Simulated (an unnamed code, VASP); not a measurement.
**Two plane-wave programs on In2SiS**

```xyz
4
Lattice="4.3321 0.0000 0.0000 -2.1661 3.7517 0.0000 0.0000 0.0000 6.8913" Properties=species:S:1:pos:R:3 pbc="T T T"
In    2.1661    1.2506    2.5232
In    0.0000    0.0000    6.2398
Si    2.1661    1.2506   -0.0776
S     0.0000    0.0000    3.5467
```

Alike in both runs: functional PBE; k mesh 4 × 4 × 2; occupations gaussian, width 0.15 eV; no spin polarisation.

The unnamed code relaxed the structure, and its values are those at the end. VASP's run is a single point on that final structure, the one shown.

|  | VASP | unnamed code |
| --- | --- | --- |
| version | VASP 6.6.1 | unnamed code |
| potentials or method | VASP PAW PBE potentials, release 64 (In_d, Si, S) | scalar-relativistic, plane waves, PAW |
| plane-wave cutoff (eV) | 500 | 420 |
| valence electrons in the cell | 36 | 36 |

The unnamed code gave:

| Quantity | Value |
| --- | --- |
| gap on the k mesh at the Fermi level (eV) | none |
| pressure (GPa) | 0.7 |
| rms of the force components (eV/Å) | 0.021 |

Q: Which values does VASP return?

A: gap on the k mesh at the Fermi level (eV): none; pressure (GPa): 0.6; rms of the force components (eV/Å): 0.023.

A gap of «none» marks a metal or a gap that the smearing closes.

The k mesh is coarse, so the values compare programs but aren't converged.

Time and hardware:

- unnamed code: 7.2 s of wall time on 1 thread of an Intel Xeon Platinum 8488C (Sapphire Rapids), started by `dft run input.yaml --threads 1 --pin off --max-ram 2560MiB --backend cpu --events-out ev --progress --plain --runs-dir out`.

Each time is that of a single run on a host shared with other jobs, which can slow it. The unnamed code's time covers its whole relaxation, of 5 steps. The unnamed code was a development build. These times show the scale of the cost.
